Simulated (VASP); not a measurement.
# SnTeS in VASP: notebook

Runs on SnTeS. Level: PBE. Tasks: single point.

All numbers are computed with VASP 6.6.1; they aren't measurements. Logs are shortened: lines on timing, memory, paths and dates and some standing lists are left out, and cuts for length are marked.

## (1) The cell of the first run

The cell holds a slab with vacuum, 3 atoms: a = 3.897 Å, b = 3.897 Å, c = 30.149 Å, α = 90.00°, β = 90.00°, γ = 120.00°.

## (2) Single point, PBE

File INCAR:

```
SYSTEM = SnTeS
PREC = Accurate
ENCUT = 520
EDIFF = 1E-7
ISMEAR = -1
SIGMA = 0.02
LREAL = .FALSE.
LASPH = .TRUE.
NELM = 60
ALGO = Normal
ISIF = 2
LWAVE = .FALSE.
LCHARG = .FALSE.
LDIPOL = .TRUE.
IDIPOL = 3
DIPOL = 0.5 0.5 0.299
GGA = PE
NBANDS = 20
```

File KPOINTS:

```
regular mesh
0
G
  12 12 1
  0 0 0
```

File POSCAR:

```
SnTeS
1.0
    3.8970911940      0.0000000000      0.0000000000
   -1.9485455970      3.3749799749      0.0000000000
    0.0000000000      0.0000000000     30.1487448496
Sn S Te
1 1 1
Direct
    0.0000000000      0.0000000000      0.3036964753
    0.3333333333      0.6666666667      0.3508359060
    0.6666666667      0.3333333333      0.2410272891
```

Potentials or basis: VASP PAW PBE potentials, release 64 (Sn_d, S, Te).

Run with:

```bash
> cat potpaw_PBE.64/Sn_d/POTCAR potpaw_PBE.64/S/POTCAR potpaw_PBE.64/Te/POTCAR > POTCAR
> mpirun -np 1 vasp_std > vasp.out
```

OUTCAR:

```text
SYSTEM = SnTeS
   PREC = Accurate
   ENCUT = 520
   EDIFF = 1E-7
   ISMEAR = -1
   LREAL = .FALSE.
   LASPH = .TRUE.
   NELM = 60
   ISIF = 2
   GGA = PE

 ion  position               nearest neighbor table
   1  0.000  0.000  0.304-   2 2.66   2 2.66   2 2.66   3 2.94   3 2.94   3 2.94
   2  0.333  0.667  0.351-   1 2.66   1 2.66   1 2.66
   3  0.667  0.333  0.241-   1 2.94   1 2.94   1 2.94

  LATTYP: Found a hexagonal cell.
 ALAT       =     3.8970911940
 C/A-ratio  =     7.7362174373

  Lattice vectors:

 A1 = (   3.8970911940,   0.0000000000,   0.0000000000)
 A2 = (  -1.9485455970,   3.3749799749,   0.0000000000)
 A3 = (   0.0000000000,   0.0000000000,  30.1487448496)

Analysis of symmetry for initial positions (statically):
=====================================================================
 Subroutine PRICEL returns:
 Original cell was already a primitive cell.

 Routine SETGRP: Setting up the symmetry group for a
 hexagonal supercell.

 Subroutine GETGRP returns: Found  6 space group operations
 (whereof  6 operations were pure point group operations)
 out of a pool of 24 trial point group operations.

The static configuration has the point symmetry C_3v.

Analysis of symmetry for dynamics (positions and initial velocities):
=====================================================================
 Subroutine PRICEL returns:
 Original cell was already a primitive cell.

 Routine SETGRP: Setting up the symmetry group for a
 hexagonal supercell.

 Subroutine GETGRP returns: Found  6 space group operations
 (whereof  6 operations were pure point group operations)
 out of a pool of 24 trial point group operations.

The dynamic configuration has the point symmetry C_3v.

 Subroutine INISYM returns: Found  6 space group operations
 (whereof  6 operations are pure point group operations),
 and found     1 'primitive' translations

----------------------------------------------------------------------------------------

                                     Primitive cell

  volume of cell :     396.5345

  direct lattice vectors                    reciprocal lattice vectors
     3.897091194  0.000000000  0.000000000     0.256601642  0.148149027  0.000000000
    -1.948545597  3.374979975  0.000000000     0.000000000  0.296298054  0.000000000
     0.000000000  0.000000000 30.148744850     0.000000000  0.000000000  0.033168877

  length of vectors
     3.897091194  3.897091194 30.148744850     0.296298054  0.296298054  0.033168877

  position of ions in fractional coordinates (direct lattice)
     0.000000000  0.000000000  0.303696475
     0.333333333  0.666666667  0.350835906
     0.666666667  0.333333333  0.241027289

  ion indices of the primitive-cell ions
   primitive index   ion index
                 1           1
                 2           2
                 3           3

----------------------------------------------------------------------------------------

 KPOINTS: regular mesh

Automatic generation of k-mesh.
 Grid dimensions read from file:
 generate k-points for:   12   12    1

 Generating k-lattice:

  Cartesian coordinates                     Fractional coordinates (reciprocal lattice)
     0.021383470  0.012345752  0.000000000     0.083333333  0.000000000  0.000000000
     0.000000000  0.024691505  0.000000000     0.000000000  0.083333333  0.000000000
     0.000000000  0.000000000  0.033168877     0.000000000  0.000000000  1.000000000

  Length of vectors
     0.024691505  0.024691505  0.033168877

  Shift w.r.t. Gamma in fractional coordinates (k-lattice)
     0.000000000  0.000000000  0.000000000

 Subroutine IBZKPT returns following result:
 ===========================================

 Found     19 irreducible k-points:

 Following reciprocal coordinates:
            Coordinates               Weight
  0.000000  0.000000  0.000000      1.000000
  0.083333 -0.000000  0.000000      6.000000
  0.166667 -0.000000  0.000000      6.000000
  0.250000 -0.000000  0.000000      6.000000
  0.333333 -0.000000  0.000000      6.000000
  0.416667 -0.000000  0.000000      6.000000
[... 11 lines left out ...]
  0.333333  0.250000  0.000000     12.000000
  0.333333  0.333333  0.000000      2.000000
   k-points           NKPTS =     19   k-points in BZ     NKDIM =     19   number of bands    NBANDS=     20
   number of dos      NEDOS =    301   number of ions     NIONS =      3
   total plane-waves  NPLWV = 201600
   dimension x,y,z NGX =    30 NGY =   30 NGZ =  224
   dimension x,y,z NGXF=    60 NGYF=   60 NGZF=  448
   ions per type =               1   1   1
   NGX,Y,Z   is equivalent  to a cutoff of  12.80, 12.80, 12.35 a.u.
   NGXF,Y,Z  is equivalent  to a cutoff of  25.60, 25.60, 24.70 a.u.
 SYSTEM =  SnTeS
   PREC   = accura    normal or accurate (medium, high low for compatibility)
   ISTART =      0    job   : 0-new  1-cont  2-samecut
   ICHARG =      2    charge: 1-file 2-atom 10-const
   ISPIN  =      1    spin polarized calculation?
   LNONCOLLINEAR =      F non collinear calculations
   LSORBIT =      F    spin-orbit coupling
   LASPH  =      T    aspherical Exc in radial PAW
   ENCUT  =  520.0 eV  38.22 Ry    6.18 a.u.   7.25  7.25 56.06*2*pi/ulx,y,z
   NELM   =     60;   NELMIN=  2; NELMDL= -5     # of ELM steps
   EDIFF  = 0.1E-06   stopping-criterion for ELM
   LREAL  =      F    real-space projection
   EDIFFG = 0.1E-05   stopping-criterion for IOM
   NSW    =      0    number of steps for IOM
   IBRION =     -1    ionic relax: 0-MD 1-quasi-New 2-CG
   NFREE  =      0    steps in history (QN), initial steepest desc. (CG)
   ISIF   =      2    stress and relaxation
   ISYM   =      2    0-nonsym 1-usesym 2-fastsym
   POTIM  = 0.5000    time-step for ionic-motion
   TEBEG  =    0.0;   TEEND  =   0.0 temperature during run
   PSTRESS=    0.0 pullay stress
   NELECT =      26.0000    total number of electrons
   NUPDOWN=      -1.0000    fix difference up-down
   EMIN   =  10.00;   EMAX   =-10.00  energy-range for DOS
   EFERMI =   0.00;   METHOD = LEGACY
   ISMEAR =    -1;   SIGMA  =   0.02  broadening in eV -4-tet -1-fermi 0-gaus
   EFERMI_NEDOS =   21; number of points for ismear=-14 and -15
   IALGO  =     38    algorithm
   IMIX   =      4    mixing-type and parameters
     AMIX     =   0.40;   BMIX     =  1.00
     AMIX_MAG =   1.60;   BMIX_MAG =  1.00
  volume/ion in A,a.u.               =     132.18       891.98
  Fermi-wavevector in a.u.,A,eV,Ry     =   0.660144  1.247492  5.929292  0.435791
  Thomas-Fermi vector in A             =   1.732500
   LORBIT       =      0    0 simple, 1 ext, 2 COOP (PROOUT), +10 PAW based schemes
   GGA     = PE    functional components
   LHFCALC =     F    Hartree Fock is set to
   AEXX    =    0.0000 exact exchange contribution
   IVDW    =     0    specifies the selected vdW correction
   LEPSILON=     F    determine dielectric tensor
   LRPA    =     F    only Hartree local field effects (RPA)
 non-spin polarized calculation
  energy-cutoff  :      520.00
  volume of cell :      396.53
 maximum number of plane-waves:     10719
 NGX is ok and might be reduce to    30
   NGX = 15   NGY = 15   NGZ =113

 number of electron      26.0000011 magnetization

 dipolmoment           0.000000      0.000000      0.049598 electrons x Angstroem

 Free energy of the ion-electron system (eV)
  ---------------------------------------------------
  ext. energy  EPLUGINS =         0.00000000
  ---------------------------------------------------
  free energy    TOTEN  =       -11.53519290 eV

  energy without entropy =      -11.53417692  energy(sigma->0) =      -11.53468491

 E-fermi :  -2.9461     XC(G=0):  -2.3300

 val. band max:       -2.9856359436   @ k =   0.1667  -0.0000   0.0000
 cond. band min:      -2.8069421727   @ k =   0.4167   0.0833   0.0000
 fundamental gap:      0.1786937708
 Fermi energy:        -2.9461410011

 k-point     1 :       0.0000    0.0000    0.0000
  band No.  band energies     occupation
      1     -24.7364      2.00000
      2     -24.7364      2.00000
      3     -24.7093      2.00000
      4     -24.6983      2.00000
      5     -24.6983      2.00000
      6     -16.5218      2.00000
[... 12 lines left out ...]
     19       2.1973      0.00000
     20       2.2314      0.00000

 k-point     2 :       0.0833   -0.0000    0.0000
  band No.  band energies     occupation
      1     -24.7384      2.00000
      2     -24.7343      2.00000
      3     -24.7078      2.00000
      4     -24.6995      2.00000
      5     -24.6981      2.00000
      6     -16.4617      2.00000
[... 12 lines left out ...]
     19       2.2844      0.00000
     20       2.3480      0.00000

 k-point     3 :       0.1667   -0.0000    0.0000
  band No.  band energies     occupation
      1     -24.7442      2.00000
      2     -24.7291      2.00000
      3     -24.7052      2.00000
      4     -24.7009      2.00000
      5     -24.6971      2.00000
      6     -16.2878      2.00000
[... 12 lines left out ...]
     19       2.4969      0.00000
     20       2.6745      0.00000

 k-point     4 :       0.2500   -0.0000    0.0000
  band No.  band energies     occupation
      1     -24.7529      2.00000
      2     -24.7236      2.00000
      3     -24.7085      2.00000
      4     -24.6951      2.00000
      5     -24.6940      2.00000
      6     -16.0224      2.00000
[... 12 lines left out ...]
     19       2.7123      0.00000
     20       3.0517      0.00000

 k-point     5 :       0.3333   -0.0000    0.0000
  band No.  band energies     occupation
      1     -24.7622      2.00000
      2     -24.7203      2.00000
      3     -24.7124      2.00000
      4     -24.6888      2.00000
      5     -24.6883      2.00000
      6     -15.7132      2.00000
[... 12 lines left out ...]
     19       3.0041      0.00000
     20       3.5553      0.00000

 k-point     6 :       0.4167   -0.0000    0.0000
  band No.  band energies     occupation
      1     -24.7691      2.00000
      2     -24.7191      2.00000
      3     -24.7152      2.00000
      4     -24.6836      2.00000
      5     -24.6832      2.00000
      6     -15.4467      2.00000
[... 12 lines left out ...]
     19       3.6490      0.00000
     20       4.2779      0.00000

 k-point     7 :       0.5000   -0.0000    0.0000
  band No.  band energies     occupation
      1     -24.7717      2.00000
      2     -24.7189      2.00000
      3     -24.7162      2.00000
      4     -24.6815      2.00000
      5     -24.6813      2.00000
      6     -15.3375      2.00000
[... 12 lines left out ...]
     19       4.3929      0.00000
     20       4.5875      0.00000
[... 162 lines left out ...]
 k-point    15 :       0.3333    0.1667    0.0000
  band No.  band energies     occupation
      1     -24.7617      2.00000
      2     -24.7266      2.00000
      3     -24.7097      2.00000
      4     -24.6905      2.00000
      5     -24.6814      2.00000
      6     -15.3581      2.00000
[... 12 lines left out ...]
     19       3.9082      0.00000
     20       4.4744      0.00000

 k-point    16 :       0.4167    0.1667    0.0000
  band No.  band energies     occupation
      1     -24.7632      2.00000
      2     -24.7268      2.00000
      3     -24.7103      2.00000
      4     -24.6866      2.00000
      5     -24.6824      2.00000
      6     -15.2631      2.00000
[... 12 lines left out ...]
     19       4.5830      0.00000
     20       4.7180      0.00000

 k-point    17 :       0.2500    0.2500    0.0000
  band No.  band energies     occupation
      1     -24.7570      2.00000
      2     -24.7304      2.00000
      3     -24.7055      2.00000
      4     -24.6955      2.00000
      5     -24.6814      2.00000
      6     -15.3649      2.00000
[... 12 lines left out ...]
     19       3.8625      0.00000
     20       4.0368      0.00000

 k-point    18 :       0.3333    0.2500    0.0000
  band No.  band energies     occupation
      1     -24.7556      2.00000
      2     -24.7340      2.00000
      3     -24.7039      2.00000
      4     -24.6926      2.00000
      5     -24.6830      2.00000
      6     -15.2202      2.00000
[... 12 lines left out ...]
     19       4.3588      0.00000
     20       4.6887      0.00000

 k-point    19 :       0.3333    0.3333    0.0000
  band No.  band energies     occupation
      1     -24.7506      2.00000
      2     -24.7394      2.00000
      3     -24.6978      2.00000
      4     -24.6967      2.00000
      5     -24.6844      2.00000
      6     -15.1689      2.00000
[... 12 lines left out ...]
     19       4.4357      0.00000
     20       4.9770      0.00000

------------------------ aborting loop because EDIFF is reached ----------------------------------------

 vacuum level on the upper side and lower side of the slab       (xc-potential included)         0.328        -0.342

  FORCE on cell =-STRESS in cart. coord.  units (eV):
  Direction    XX          YY          ZZ          XY          YZ          ZX
  --------------------------------------------------------------------------------------
  -------------------------------------------------------------------------------------
  Total       -0.0215548     -0.0215548      0.0015779     -0.0000000      0.0000000      0.0000000
  in kB       -0.0870912     -0.0870912      0.0063753     -0.0000000      0.0000000      0.0000000
  external PRESSURE =      -0.0559357 kB  Pullay stress =       0.0000000 kB

 VOLUME and BASIS-vectors are now :
 -----------------------------------------------------------------------------
  energy-cutoff  :      520.00
  volume of cell :      396.53
      direct lattice vectors                 reciprocal lattice vectors
     3.897091194  0.000000000  0.000000000     0.256601642  0.148149027  0.000000000
    -1.948545597  3.374979975  0.000000000     0.000000000  0.296298054  0.000000000
     0.000000000  0.000000000 30.148744850     0.000000000  0.000000000  0.033168877

 POSITION                                       TOTAL-FORCE (eV/Angst)
 -----------------------------------------------------------------------------------
      0.00000      0.00000      9.15607         0.000000     -0.000000      0.005254
     -0.00000      2.24999     10.57726        -0.000000      0.000000      0.003254
      1.94855      1.12499      7.26667         0.000000      0.000000     -0.008508
 -----------------------------------------------------------------------------------
    total drift:                               -0.000000     -0.000000     -0.000206

  FREE ENERGIE OF THE ION-ELECTRON SYSTEM (eV)
  ---------------------------------------------------
  free  energy   TOTEN  =       -11.5351928994 eV

  energy  without entropy=      -11.5341769209  energy(sigma->0) =      -11.53468491

 vacuum level on the upper side and lower side of the slab         2.630         1.946
```

It took 7.3 min on 1 thread of Intel Xeon 8259CL, shared host; peak memory 0.58 GiB.

Results:

```yaml
Free_energy: -11.5352 eV
Largest_force: 0.009 eV/Å
Band_gap_on_the_k_mesh: zero (bands 13 and 14 overlap by 0.46 eV)
```

Forces on the atoms (eV/Å):
```
Sn   0.000  0.000  0.005
S    0.000  0.000  0.003
Te   0.000  0.000 -0.009
```

Caveat: spin-orbit coupling is left out, which moves the levels of the heavy elements.

## (3) Single point, PBE

File INCAR:

```
SYSTEM = SnTeS
PREC = Accurate ; ENCUT = 520
EDIFF = 1E-6 ; ISMEAR = -1
SIGMA = 0.02 ; LREAL = .False.
LASPH = .True. ; NELM = 100
ALGO = Normal ; ISIF = 2
LWAVE = .False. ; LCHARG = .False.
LDIPOL = .True. ; IDIPOL = 3
DIPOL = 0.5 0.5 0.299 ; GGA = PE
NBANDS = 20
```

File KPOINTS:

```
regular mesh
0
Gamma
  12 12 1
  0 0 0
```

File POSCAR:

```
SnTeS
1.0
    3.8970270274      0.0000000000      0.0000000000
   -1.9485135137      3.3749244050      0.0000000000
    0.0000000000      0.0000000000     30.1487448496
Sn S Te
1 1 1
Direct
    0.0000000000      0.0000000000      0.3031133519
    0.3333333333      0.6666666667      0.3496326583
    0.6666666667      0.3333333333      0.2428136602
```

Potentials or basis: VASP PAW PBE potentials, release 64 (Sn_d, S, Te).

Run with:

```bash
> cat potpaw_PBE.64/Sn_d/POTCAR potpaw_PBE.64/S/POTCAR potpaw_PBE.64/Te/POTCAR > POTCAR
> mpirun -np 1 vasp_std > vasp.out
```

Run time: 6.5 min. Hardware: 1 thread of Intel Xeon 8259CL, shared host; peak memory 0.6 GiB.

It converged, with:

```
Free energy            : -11.5157 eV
Largest force          : 0.470 eV/Å
Band gap on the k mesh : zero (bands 13 and 14 overlap by 0.25 eV)
```

Forces on the atoms (eV/Å):
```
Sn   0.000  0.000  0.249
S    0.000  0.000  0.221
Te   0.000  0.000 -0.470
```

Levels at points of the mesh, in eV from the Fermi level:
```
           k point  band 9  band 10  band 11  band 12  band 13  band 14  band 15  band 16  band 17  band 18
(0.00, 0.00, 0.00)   -1.87    -1.87    -1.79     0.09     0.09     0.54     2.89     3.65     3.65     4.47
(0.50, 0.00, 0.00)   -4.96    -3.10    -2.89    -1.37    -0.74    -0.15     3.31     4.30     4.72     4.83
```

Caveat: spin-orbit coupling is left out, which moves the levels of the heavy elements.

The gap in the log of VASP goes by the Fermi energy; the results here count the filled bands.